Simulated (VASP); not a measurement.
Wanted: the native input for a VASP 6.6.1 run.

* Task: single point
* Functional: PBE
* Potentials or basis: VASP PAW PBE potentials, release 64 (Br)
* Cutoff: 520 eV
* k mesh: 16 × 16 × 16
* Occupations: fermi-dirac, width 0.03 eV
* Spin: no spin polarisation
* Dipole correction: no
* Further INCAR settings: ALGO = Normal; EDIFF = 1e-06; NBANDS = 10

The structure of Br lies in POSCAR:

```
Br
1.0
    0.0000000000      2.3216249341      2.3216249341
    2.3216249341      0.0000000000      2.3216249341
    2.3216249341      2.3216249341      0.0000000000
Br
1
Direct
    0.0000000000      0.0000000000      0.0000000000
```

This cell differs from its parent crystal: volume scaled by 0.95.

These files were run (other wordings do the same):

INCAR

```
PREC     = Accurate       # precision mode
ENCUT    = 520            # plane-wave cutoff, eV
EDIFF    = 1E-6           # SCF threshold, eV
ISMEAR   = -1             # smearing method
SIGMA    = 0.03           # smearing width, eV
LREAL    = F              # projectors in reciprocal space
LASPH    = T              # aspherical terms in the spheres
NELM     = 60             # most SCF steps
ALGO     = Normal         # electronic algorithm
ISIF     = 2              # what is computed and relaxed
LWAVE    = F              # write WAVECAR
LCHARG   = T              # write CHGCAR
GGA      = PE             # functional
LELF     = T              # ELF
LVHAR    = T            
NBANDS   = 10             # bands
```

KPOINTS

```
regular mesh
0
Gamma
  16 16 16
```

Potentials or basis: VASP PAW PBE potentials, release 64 (Br).

Command:

```sh
$ cat potpaw_PBE.64/Br/POTCAR > POTCAR
$ mpirun -np 1 vasp_std > vasp.out
```

It gave:

```
Pressure : 1.6 GPa
```

Caveat: an odd number of electrons without spin polarisation forces a metal; a magnetic or distorted state may lie lower.

It took 9.1 s on 1 thread of Intel(R) Xeon(R) Platinum 8488C (Sapphire Rapids) (shared host), peak memory 0.15 GiB.
